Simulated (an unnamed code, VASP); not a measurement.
Nb in VASP and in the unnamed code

The input INCAR:

```
SYSTEM = Nb
ALGO = Normal ; EDIFF = 1E-6
ENCUT = 500 ; GGA = PE
GGA_COMPAT = .FALSE. ; ISIF = 2
ISMEAR = 0 ; LASPH = .TRUE.
LCHARG = .TRUE. ; LMAXMIX = 4
LNONCOLLINEAR = .TRUE. ; LORBIT = 11
LORBMOM = .TRUE. ; LREAL = .FALSE.
LSORBIT = .TRUE. ; LVHAR = .TRUE.
LWAVE = .FALSE. ; MAGMOM = 0 0 0
NBANDS = 24 ; NELM = 200
PREC = Accurate ; SIGMA = 0.1
```

File KPOINTS:

```
k-points
0
G
  18 18 18
  0 0 0
```

The input POSCAR:

```
Nb
1.0
   -1.6556536874      1.6556536874      1.6556536874
    1.6556536874     -1.6556536874      1.6556536874
    1.6556536874      1.6556536874     -1.6556536874
Nb
1
Direct
    0.0000000000      0.0000000000      0.0000000000
```

Input for the unnamed code:

```yaml
crystal:
  lattice:
    - [-1.6556536874, 1.6556536874, 1.6556536874]
    - [1.6556536874, -1.6556536874, 1.6556536874]
    - [1.6556536874, 1.6556536874, -1.6556536874]
  atoms:
    - { symbol: Nb, position: [0.0, 0.0, 0.0] }
basis:
  ecutwfc: 420
kpoints:
  mp_grid: { grid: [18, 18, 18] }
  band_path:
    path:
      - [[0.0, 0.0, 0.0], [0.5, -0.5, 0.5], [0.0, 0.0, 0.5], [0.0, 0.0, 0.0], [0.25, 0.25, 0.25], [0.5, -0.5, 0.5]]
      - [[0.25, 0.25, 0.25], [0.0, 0.0, 0.5]]
    npoints: 10
hamiltonian:
  xc: pbe
  pseudopotentials: { kind: paw_fr }
scf:
  occupations: { method: gaussian, width: 0.1 }
  n_extra_bands: 12
output:
  forces: true
  stress: true
  eigenvalues: true
  dos: { projected: false, de: 0.02, nscf_kmesh: { grid: [27, 27, 27] } }
  write_density: true
  write_potential: true
  elf: true
  volumetric_format: npy
magnetization:
  noncollinear: true
  spin_orbit: true
```

Alike in both runs: task single point; functional PBE; k mesh 18 × 18 × 18; occupations gaussian, width 0.1 eV; non-collinear spin, spin-orbit coupling.

```csv
,VASP,unnamed code
version,VASP 6.6.1,unnamed code
potentials or method,"VASP PAW PBE potentials, release 64 (Nb_sv)","plane waves, PAW"
plane-wave cutoff (eV),500,420
valence electrons in the cell,13,13
```

|  | VASP | unnamed code | unnamed code less VASP |
| --- | --- | --- | --- |
| pressure (GPa) | -0.4 | 0.0 | +0.41 |

With one functional, cell and mesh, what is left measures potentials, basis and numerics.

Run times:

- unnamed code: 80 s of wall time on 1 thread of an Arm Neoverse N1, started by `dft run input.yaml --threads 1 --pin off --max-ram 3072MiB --backend cpu --events-out ev --progress --plain --runs-dir out`.

Each time is that of a single run on a host shared with other jobs, which can slow it. A time includes anything else that the run computed. The unnamed code was a development build. These times show the scale of the cost.
